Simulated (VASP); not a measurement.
# Nd2ScCl2 (P4/mmm) in VASP: notebook

The runs below take Nd2ScCl2 through single point, with PBE.

All numbers are computed with VASP 6.6.1; they aren't measurements. Logs are shortened: lines on timing, memory, paths and dates and some standing lists are left out, and cuts for length are marked.

## 1. The cell of the first run

The structure is tetragonal, space group P4/mmm (No. 123). Conventional cell: a = 4.980 Å, b = 4.980 Å, c = 6.440 Å, α = 90.00°, β = 90.00°, γ = 90.00°. Nd (site symmetry mmm) has 2 Sc at 2.49 Å and 4 Cl at 3.26 Å within 3.3 Å. Within 2.8 Å of Sc (site symmetry 4/mmm) lie 2 Cl at 2.11 Å and 4 Nd at 2.49 Å. Cl (site symmetry 4mm) has 1 Sc at 2.11 Å and 1 Cl at 2.22 Å within 2.8 Å.

The cell was generated, and may not be a known phase.

## 2. Single point, PBE

The input, INCAR:

```
ALGO = Normal
EDIFF = 1E-6
ENCUT = 500
GGA = PE
GGA_COMPAT = F
ISIF = 2
ISMEAR = 0
LASPH = T
LCHARG = F
LMAXMIX = 6
LREAL = F
LWAVE = F
NBANDS = 32
NELM = 200
PREC = Accurate
SIGMA = 0.1
```

The input, KPOINTS:

```
k-points
0
Gamma
  4 4 4
```

The input, POSCAR:

```
Nd2ScCl2
1.0
    4.9797492700      0.0000000000      0.0000000000
    0.0000000000      4.9797492700      0.0000000000
    0.0000000000      0.0000000000      6.4402643500
Nd Sc Cl
2 1 2
Direct
    0.0000000000      0.5000000000      0.0000000000
    0.5000000000      0.0000000000      0.0000000000
    0.5000000000      0.5000000000      0.0000000000
    0.5000000000      0.5000000000      0.6724774500
    0.5000000000      0.5000000000      0.3275225500
```

Potentials or basis: VASP PAW PBE potentials, release 64 (Nd_3, Sc_sv, Cl), 4f in core.

Started as:

```sh
$ cat potpaw_PBE.64/Nd_3/POTCAR potpaw_PBE.64/Sc_sv/POTCAR potpaw_PBE.64/Cl/POTCAR > POTCAR
$ mpirun -np 1 vasp_std > vasp.out
```

OUTCAR:

```text
EDIFF = 1E-6
   ENCUT = 500
   GGA = PE
   ISIF = 2
   ISMEAR = 0
   LASPH = T
   LREAL = F
   NELM = 200
   PREC = Accurate

 ion  position               nearest neighbor table
   1  0.000  0.500  0.000-   3 2.49   3 2.49   2 3.52   2 3.52   2 3.52   2 3.52
   2  0.500  0.000  0.000-   3 2.49   3 2.49   1 3.52   1 3.52   1 3.52   1 3.52
   3  0.500  0.500  0.000-   4 2.11   5 2.11   1 2.49   2 2.49   2 2.49   1 2.49
   4  0.500  0.500  0.672-   3 2.11   5 2.22
   5  0.500  0.500  0.328-   3 2.11   4 2.22

  LATTYP: Found a simple tetragonal cell.
 ALAT       =     4.9797492700
 C/A-ratio  =     1.2932908869

  Lattice vectors:

 A1 = (   4.9797492700,   0.0000000000,   0.0000000000)
 A2 = (   0.0000000000,   4.9797492700,   0.0000000000)
 A3 = (   0.0000000000,   0.0000000000,   6.4402643500)

Analysis of symmetry for initial positions (statically):
=====================================================================
 Subroutine PRICEL returns:
 Original cell was already a primitive cell.

 Routine SETGRP: Setting up the symmetry group for a
 simple tetragonal supercell.

 Subroutine GETGRP returns: Found 16 space group operations
 (whereof 16 operations were pure point group operations)
 out of a pool of 16 trial point group operations.

The static configuration has the point symmetry D_4h.

Analysis of symmetry for dynamics (positions and initial velocities):
=====================================================================
 Subroutine PRICEL returns:
 Original cell was already a primitive cell.

 Routine SETGRP: Setting up the symmetry group for a
 simple tetragonal supercell.

 Subroutine GETGRP returns: Found 16 space group operations
 (whereof 16 operations were pure point group operations)
 out of a pool of 16 trial point group operations.

The dynamic configuration has the point symmetry D_4h.

 Subroutine INISYM returns: Found 16 space group operations
 (whereof 16 operations are pure point group operations),
 and found     1 'primitive' translations

----------------------------------------------------------------------------------------

                                     Primitive cell

  volume of cell :     159.7050

  direct lattice vectors                    reciprocal lattice vectors
     4.979749270  0.000000000  0.000000000     0.200813323  0.000000000  0.000000000
     0.000000000  4.979749270  0.000000000     0.000000000  0.200813323  0.000000000
     0.000000000  0.000000000  6.440264350     0.000000000  0.000000000  0.155273129

  length of vectors
     4.979749270  4.979749270  6.440264350     0.200813323  0.200813323  0.155273129

  position of ions in fractional coordinates (direct lattice)
     0.000000000  0.500000000  0.000000000
     0.500000000  0.000000000  0.000000000
     0.500000000  0.500000000  0.000000000
     0.500000000  0.500000000  0.672477450
     0.500000000  0.500000000  0.327522550

  ion indices of the primitive-cell ions
   primitive index   ion index
                 1           1
                 2           2
                 3           3
                 4           4
                 5           5

----------------------------------------------------------------------------------------

 KPOINTS: k-points

Automatic generation of k-mesh.
 Grid dimensions read from file:
 generate k-points for:    4    4    4

 Generating k-lattice:

  Cartesian coordinates                     Fractional coordinates (reciprocal lattice)
     0.050203331  0.000000000  0.000000000     0.250000000  0.000000000  0.000000000
     0.000000000  0.050203331  0.000000000     0.000000000  0.250000000  0.000000000
     0.000000000  0.000000000  0.038818282     0.000000000  0.000000000  0.250000000

  Length of vectors
     0.050203331  0.050203331  0.038818282

  Shift w.r.t. Gamma in fractional coordinates (k-lattice)
     0.000000000  0.000000000  0.000000000

 Subroutine IBZKPT returns following result:
 ===========================================

 Found     18 irreducible k-points:

 Following reciprocal coordinates:
            Coordinates               Weight
  0.000000  0.000000  0.000000      1.000000
  0.250000  0.000000  0.000000      4.000000
  0.500000  0.000000  0.000000      2.000000
  0.250000  0.250000  0.000000      4.000000
  0.500000  0.250000  0.000000      4.000000
  0.500000  0.500000  0.000000      1.000000
[... 10 lines left out ...]
  0.500000  0.250000  0.500000      4.000000
  0.500000  0.500000  0.500000      1.000000
   k-points           NKPTS =     18   k-points in BZ     NKDIM =     18   number of bands    NBANDS=     32
   number of dos      NEDOS =    301   number of ions     NIONS =      5
   total plane-waves  NPLWV =  62208
   dimension x,y,z NGX =    36 NGY =   36 NGZ =   48
   dimension x,y,z NGXF=    72 NGYF=   72 NGZF=   96
   ions per type =               2   1   2
   NGX,Y,Z   is equivalent  to a cutoff of  12.02, 12.02, 12.39 a.u.
[... 31 lines left out ...]
     AMIX_MAG =   1.60;   BMIX_MAG =  1.00
  volume/ion in A,a.u.               =      31.94       215.55
  Fermi-wavevector in a.u.,A,eV,Ry     =   1.088933  2.057785 16.133455  1.185775
  Thomas-Fermi vector in A             =   2.225126
   LORBIT       =      0    0 simple, 1 ext, 2 COOP (PROOUT), +10 PAW based schemes
   GGA     = PE    functional components
   LHFCALC =     F    Hartree Fock is set to
   AEXX    =    0.0000 exact exchange contribution
   IVDW    =     0    specifies the selected vdW correction
   LEPSILON=     F    determine dielectric tensor
   LRPA    =     F    only Hartree local field effects (RPA)
 non-spin polarized calculation
 Gauss-broadening in eV      SIGMA  =   0.10
  energy-cutoff  :      500.00
  volume of cell :      159.71
 maximum number of plane-waves:      4088
   NGX = 19   NGY = 19   NGZ = 23

 number of electron      47.0000000 magnetization

 Free energy of the ion-electron system (eV)
  ---------------------------------------------------
  ext. energy  EPLUGINS =         0.00000000
  ---------------------------------------------------
  free energy    TOTEN  =       -13.98293036 eV

  energy without entropy =      -13.93954046  energy(sigma->0) =      -13.96123541

 E-fermi :   3.2634     XC(G=0):  -8.0855

 val. band max:        3.2380328046   @ k =   0.2500   0.0000   0.2500
 cond. band min:       3.2978602887   @ k =   0.2500   0.0000   0.2500
 fundamental gap:      0.0598274841
 Fermi energy:         3.2634370370

 k-point     1 :       0.0000    0.0000    0.0000
  band No.  band energies     occupation
      1     -45.0173      2.00000
      2     -35.2474      2.00000
      3     -35.1719      2.00000
      4     -24.4685      2.00000
      5     -24.4685      2.00000
      6     -24.3741      2.00000
[... 24 lines left out ...]
     31       6.0011      0.00000
     32       8.5153      0.00000

 k-point     2 :       0.2500    0.0000    0.0000
  band No.  band energies     occupation
      1     -45.0134      2.00000
      2     -35.2595      2.00000
      3     -35.1954      2.00000
      4     -24.4651      2.00000
      5     -24.3705      2.00000
      6     -24.2380      2.00000
[... 24 lines left out ...]
     31       6.1626      0.00000
     32       7.0567      0.00000

 k-point     3 :       0.5000    0.0000    0.0000
  band No.  band energies     occupation
      1     -45.0095      2.00000
      2     -35.2807      2.00000
      3     -35.2093      2.00000
      4     -24.4617      2.00000
      5     -24.3669      2.00000
      6     -23.9881      2.00000
[... 24 lines left out ...]
     31       5.2711      0.00000
     32       6.0646      0.00000

 k-point     4 :       0.2500    0.2500    0.0000
  band No.  band energies     occupation
      1     -45.0095      2.00000
      2     -35.2638      2.00000
      3     -35.2265      2.00000
      4     -24.3670      2.00000
      5     -24.2383      2.00000
      6     -24.2316      2.00000
[... 444 lines left out ...]
     31       5.8940      0.00000
     32       5.9795      0.00000

 k-point    17 :       0.5000    0.2500    0.5000
  band No.  band energies     occupation
      1     -45.0055      2.00000
      2     -35.2803      2.00000
      3     -35.2449      2.00000
      4     -24.3707      2.00000
      5     -24.2319      2.00000
      6     -23.9854      2.00000
[... 24 lines left out ...]
     31       6.0681      0.00000
     32       6.5133      0.00000

 k-point    18 :       0.5000    0.5000    0.5000
  band No.  band energies     occupation
      1     -45.0016      2.00000
      2     -35.2799      2.00000
      3     -35.2799      2.00000
      4     -24.3671      2.00000
      5     -23.9827      2.00000
      6     -23.9827      2.00000
[... 24 lines left out ...]
     31       5.8079      0.00000
     32       6.4553      0.00000

------------------------ aborting loop because EDIFF is reached ----------------------------------------

  FORCE on cell =-STRESS in cart. coord.  units (eV):
  Direction    XX          YY          ZZ          XY          YZ          ZX
  --------------------------------------------------------------------------------------
  -------------------------------------------------------------------------------------
  Total       12.4709959     12.4709959     40.2270422      0.0000000      0.0000000      0.0000000
  in kB      125.1103020    125.1103020    403.5617869      0.0000000      0.0000000      0.0000000
  external PRESSURE =     217.9274636 kB  Pullay stress =       0.0000000 kB

 VOLUME and BASIS-vectors are now :
 -----------------------------------------------------------------------------
  energy-cutoff  :      500.00
  volume of cell :      159.71
      direct lattice vectors                 reciprocal lattice vectors
     4.979749270  0.000000000  0.000000000     0.200813323  0.000000000  0.000000000
     0.000000000  4.979749270  0.000000000     0.000000000  0.200813323  0.000000000
     0.000000000  0.000000000  6.440264350     0.000000000  0.000000000  0.155273129

 POSITION                                       TOTAL-FORCE (eV/Angst)
 -----------------------------------------------------------------------------------
      0.00000      2.48987      0.00000         0.000000      0.000000      0.000000
      2.48987      0.00000      0.00000         0.000000      0.000000      0.000000
      2.48987      2.48987      0.00000         0.000000      0.000000      0.000000
      2.48987      2.48987      4.33093         0.000000      0.000000      0.446584
      2.48987      2.48987      2.10933         0.000000     -0.000000     -0.446584
 -----------------------------------------------------------------------------------
    total drift:                                0.000000      0.000000     -0.000000

  FREE ENERGIE OF THE ION-ELECTRON SYSTEM (eV)
  ---------------------------------------------------
  free  energy   TOTEN  =       -13.9829303618 eV

  energy  without entropy=      -13.9395404601  energy(sigma->0) =      -13.96123541
```

Wall time 50 s (1 thread of Intel Xeon 6975P-C (Granite Rapids), shared host); peak memory 0.28 GiB.

What came out:

* Free energy: -13.9829 eV
* Pressure: 21.8 GPa
* Largest force: 0.447 eV/Å
* Band gap on the k mesh: zero (an odd number of electrons rules out a gap without spin polarisation)

Forces in eV/Å, atoms in the order of the input:
```
Nd   0.000  0.000  0.000
Nd   0.000  0.000  0.000
Sc   0.000  0.000  0.000
Cl   0.000  0.000  0.447
Cl   0.000  0.000 -0.447
```

Levels at points of the mesh, in eV from the Fermi level:
```
           k point  band 19  band 20  band 21  band 22  band 23  band 24  band 25  band 26  band 27  band 28
(0.00, 0.00, 0.00)    -5.83    -3.24    -2.33    -1.29    -1.26    -0.99     0.16     0.42     0.42     1.45
(0.50, 0.00, 0.00)    -5.32    -1.60    -1.46    -1.22    -0.38     0.67     0.69     0.92     0.98     1.39
(0.50, 0.50, 0.00)    -5.26    -1.93    -0.61    -0.54    -0.54     0.52     1.38     1.94     1.94     2.15
(0.00, 0.00, 0.50)    -4.71    -3.48    -3.23    -2.22    -1.20    -0.99    -0.63    -0.63     0.82     1.05
(0.50, 0.00, 0.50)    -4.73    -3.43    -1.45    -1.21    -0.43    -0.24     0.49     1.12     1.22     1.25
(0.50, 0.50, 0.50)    -5.15    -3.40    -0.88    -0.40    -0.40     0.73     0.77     1.46     1.46     2.25
```

Caveat: the stress differs along the axes, from 13 to 40 GPa; spin-orbit coupling is left out, which moves the levels of the heavy elements; the 4f electrons are frozen in the core, so they carry no moment and show no levels; the run has no spin polarisation. Spin polarisation is off, so any magnetic state and its effect on volume and gap are missing.

## 3. Single point, PBE

This run uses another cell than the first one, of 63.29 Å³/atom.

The input, INCAR:

```
PREC     = Accurate       # precision mode
ENCUT    = 500            # plane-wave cutoff, eV
EDIFF    = 1E-6           # SCF threshold, eV
ISMEAR   = 0              # smearing method
SIGMA    = 0.1            # smearing width, eV
LREAL    = False          # projectors in reciprocal space
LASPH    = True           # aspherical terms in the spheres
NELM     = 200            # most SCF steps
ALGO     = Normal         # electronic algorithm
ISIF     = 2              # what is computed and relaxed
LWAVE    = False          # write WAVECAR
LCHARG   = False          # write CHGCAR
GGA      = PE             # functional
NBANDS   = 32             # bands
GGA_COMPAT= False        
LMAXMIX  = 6              # l up to which the mixer works
```

The input, KPOINTS:

```
regular mesh
0
Gamma
  4 4 4
```

The input, POSCAR:

```
Nd2ScCl2
1.0
    5.9652684536      0.0000000000      0.0000000000
    0.0000000000      5.9652684536      0.0000000000
    0.0000000000      0.0000000000      8.8936224176
Nd Sc Cl
2 1 2
Direct
    0.0000000000      0.5000000000      0.0000000000
    0.5000000000      0.0000000000      0.0000000000
    0.5000000000      0.5000000000      0.0000000000
    0.5000000000      0.5000000000      0.7313864670
    0.5000000000      0.5000000000      0.2686135330
```

Potentials or basis: VASP PAW PBE potentials, release 64 (Nd_3, Sc_sv, Cl), 4f in core.

Started as:

```sh
$ cat potpaw_PBE.64/Nd_3/POTCAR potpaw_PBE.64/Sc_sv/POTCAR potpaw_PBE.64/Cl/POTCAR > POTCAR
$ mpirun -np 1 vasp_std > vasp.out
```

Run time: 2.1 min. Hardware: 1 thread of Intel Xeon 6975P-C (Granite Rapids), shared host; peak memory 0.51 GiB.

It converged, with:

| Property | Result |
| --- | --- |
| Free energy | -19.9818 eV |
| Pressure | 0.0 GPa |
| Largest force | 0.030 eV/Å |
| Band gap on the k mesh | zero (an odd number of electrons rules out a gap without spin polarisation) |

Forces on the atoms (eV/Å):
```
Nd   0.000  0.000  0.000
Nd   0.000  0.000  0.000
Sc   0.000  0.000  0.000
Cl   0.000  0.000 -0.030
Cl   0.000  0.000  0.030
```

Stress tensor (GPa, compression positive):
```
0.01 0.00 0.00
0.00 0.01 0.00
0.00 0.00 0.09
```

Levels at points of the mesh, in eV from the Fermi level:
```tsv
k point	band 20	band 21	band 22	band 23	band 24	band 25	band 26	band 27
(0.00, 0.00, 0.00)	-4.25	-2.40	-1.41	-0.72	-0.46	0.21	0.21	0.44
(0.50, 0.00, 0.00)	-4.29	-1.46	-0.57	-0.54	0.41	0.49	0.58	0.63
(0.50, 0.50, 0.00)	-4.33	-0.66	-0.66	-0.01	0.27	0.46	0.90	0.99
(0.00, 0.00, 0.50)	-4.37	-2.37	-1.41	-0.70	-0.46	0.19	0.19	0.55
(0.50, 0.00, 0.50)	-4.38	-1.45	-0.57	-0.53	0.38	0.55	0.59	0.61
(0.50, 0.50, 0.50)	-4.55	-0.65	-0.65	-0.03	0.28	0.40	0.91	1.02
```

Caveat: spin-orbit coupling is left out, which moves the levels of the heavy elements; this functional lacks dispersion, which binds layers or chains, so the pressure and a relaxed spacing across them are unreliable; the 4f electrons are frozen in the core, so they carry no moment and show no levels; the run has no spin polarisation.

## 4. Single point, PBE

This run uses another cell than the first one, of 64.40 Å³/atom.

The input, INCAR:

```
PREC = Accurate
ENCUT = 500
EDIFF = 1E-6
ISMEAR = 0
SIGMA = 0.1
LREAL = False
LASPH = True
NELM = 200
ALGO = Normal
ISIF = 2
LWAVE = False
LCHARG = False
GGA = PE
NBANDS = 32
GGA_COMPAT = False
LMAXMIX = 6
```

The input, KPOINTS:

```
regular mesh
0
Gamma
  6 6 4
```

The input, POSCAR:

```
Nd2ScCl2
1.0
    5.9397075365      0.0000000000      0.0000000000
    0.0000000000      5.9397075365      0.0000000000
    0.0000000000      0.0000000000      9.1276390094
Nd Sc Cl
2 1 2
Direct
    0.0000000000      0.5000000000      0.0000000000
    0.5000000000      0.0000000000      0.0000000000
    0.5000000000      0.5000000000      0.0000000000
    0.5000000000      0.5000000000      0.7382006544
    0.5000000000      0.5000000000      0.2617993456
```

Started as:

```sh
$ cat potpaw_PBE.64/Nd_3/POTCAR potpaw_PBE.64/Sc_sv/POTCAR potpaw_PBE.64/Cl/POTCAR > POTCAR
$ mpirun -np 1 vasp_std > vasp.out
```

Wall time 3.2 min (1 thread of Intel Xeon 6975P-C (Granite Rapids), shared host); peak memory 0.59 GiB.

It converged, with:

| Quantity | Value |
| --- | --- |
| Free energy | -19.9506 eV |
| Pressure | 0.0 GPa |
| Largest force | 0.029 eV/Å |
| Band gap on the k mesh | zero (an odd number of electrons rules out a gap without spin polarisation) |

Forces in eV/Å, atoms in the order of the input:
```
Nd   0.000  0.000  0.000
Nd   0.000  0.000  0.000
Sc   0.000  0.000  0.000
Cl   0.000  0.000 -0.029
Cl   0.000  0.000  0.029
```

Levels at points of the mesh, in eV from the Fermi level:
| k point | band 21 | band 22 | band 23 | band 24 | band 25 | band 26 |
| --- | --- | --- | --- | --- | --- | --- |
| (0.00, 0.00, 0.00) | -2.54 | -1.60 | -0.86 | -0.65 | 0.07 | 0.07 |
| (0.50, 0.00, 0.00) | -1.63 | -0.75 | -0.65 | 0.26 | 0.40 | 0.45 |
| (0.50, 0.50, 0.00) | -0.79 | -0.79 | -0.11 | 0.13 | 0.34 | 0.78 |
| (0.00, 0.00, 0.50) | -2.52 | -1.60 | -0.85 | -0.65 | 0.05 | 0.05 |
| (0.50, 0.00, 0.50) | -1.61 | -0.75 | -0.64 | 0.24 | 0.45 | 0.45 |
| (0.50, 0.50, 0.50) | -0.79 | -0.79 | -0.13 | 0.14 | 0.30 | 0.78 |

Caveat: spin-orbit coupling is left out, which moves the levels of the heavy elements; this functional lacks dispersion, which binds layers or chains, so the pressure and a relaxed spacing across them are unreliable; the 4f electrons are frozen in the core, so they carry no moment and show no levels; the run has no spin polarisation. With open d or f shells a metallic result of PBE can be an artefact of self-interaction; +U or a hybrid may open a gap.

## 5. The runs side by side

```csv
cell,k mesh,gap on the mesh (eV),pressure (GPa),largest force (eV/Å)
"a = 4.980, b = 4.980, c = 6.440 Å, 5 atoms, atomic positions A",4 × 4 × 4,none,21.8,0.45
"a = 5.965, b = 5.965, c = 8.894 Å, 5 atoms, atomic positions B",4 × 4 × 4,none,0.0,0.03
"a = 5.940, b = 5.940, c = 9.128 Å, 5 atoms, atomic positions C",6 × 6 × 4,none,0.0,0.03
```

Alike in all rows: task single point; level PBE; potentials or basis VASP PAW PBE potentials, release 64 (Nd_3, Sc_sv, Cl), 4f in core; no spin polarisation; cutoff (eV) 500; smearing gaussian 0.1 eV.

Caveats: spin-orbit coupling is left out, which moves the levels of the heavy elements; the 4f electrons are frozen in the core, so they carry no moment and show no levels; the run has no spin polarisation; this functional lacks dispersion, which binds layers or chains, so the pressure and a relaxed spacing across them are unreliable (at least some runs); the stress differs along the axes, from 13 to 40 GPa (at least some runs).

Absolute energies hang on the potentials; compare differences alone.

The gap in the log of VASP goes by the Fermi energy; the results here count the filled bands.